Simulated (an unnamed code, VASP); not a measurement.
**MgPtS3: VASP beside the unnamed code**

```xyz
5
Lattice="3.8669 0.0000 0.2463 0.0000 4.5482 0.0000 -0.7993 0.0000 6.6849" Properties=species:S:1:pos:R:3 pbc="T T T"
Mg    3.2966    0.0000    5.9542
Pt    1.2767    2.2741    6.2563
S     1.4976    1.0489    4.0610
S     1.4976    3.4993    4.0610
S    -0.7239    2.2741    7.2944
```

Alike in both runs: functional PBE; k mesh 3 × 3 × 2; occupations gaussian, width 0.15 eV; no spin polarisation.

The unnamed code relaxed the structure, and its values are those at the end. VASP's run is a single point on that final structure, the one shown.

|  | VASP | unnamed code |
| --- | --- | --- |
| version | VASP 6.6.1 | unnamed code |
| potentials or method | VASP PAW PBE potentials, release 64 (Mg_sv, Pt_sv_GW, S) | scalar-relativistic, plane waves, PAW |
| plane-wave cutoff (eV) | 840 | 420 |
| valence electrons in the cell | 46 | 46 |

|  | VASP | unnamed code | unnamed code less VASP |
| --- | --- | --- | --- |
| gap on the k mesh at the Fermi level (eV) | none | none | - |
| pressure (GPa) | -0.1 | 0.2 | +0.23 |
| rms of the force components (eV/Å) | 0.051 | 0.022 | -0.0286 |

A gap of «none» marks a metal or a gap that the smearing closes.

The k mesh is coarse, so the values compare programs but aren't converged. Neither program's run includes spin-orbit coupling.

How long it took:

|  | VASP | unnamed code |
| --- | --- | --- |
| wall time | not given | 55 s |
| run on | 1 core | 1 thread |
| processor | AMD EPYC 7R43 (Zen 3) | Intel Xeon Platinum 8175M (Skylake/Cascade Lake) |
| launch command | `mpirun -np 1 vasp_std > vasp.out` | `dft run input.yaml --threads 1 --pin off --max-ram 2560MiB --backend cpu --events-out ev --progress --plain --runs-dir out` |

Each run was timed once on a shared host, so it is rough. The unnamed code's time covers its whole relaxation, of 14 steps. The unnamed code was a development build. These times show the scale of the cost.
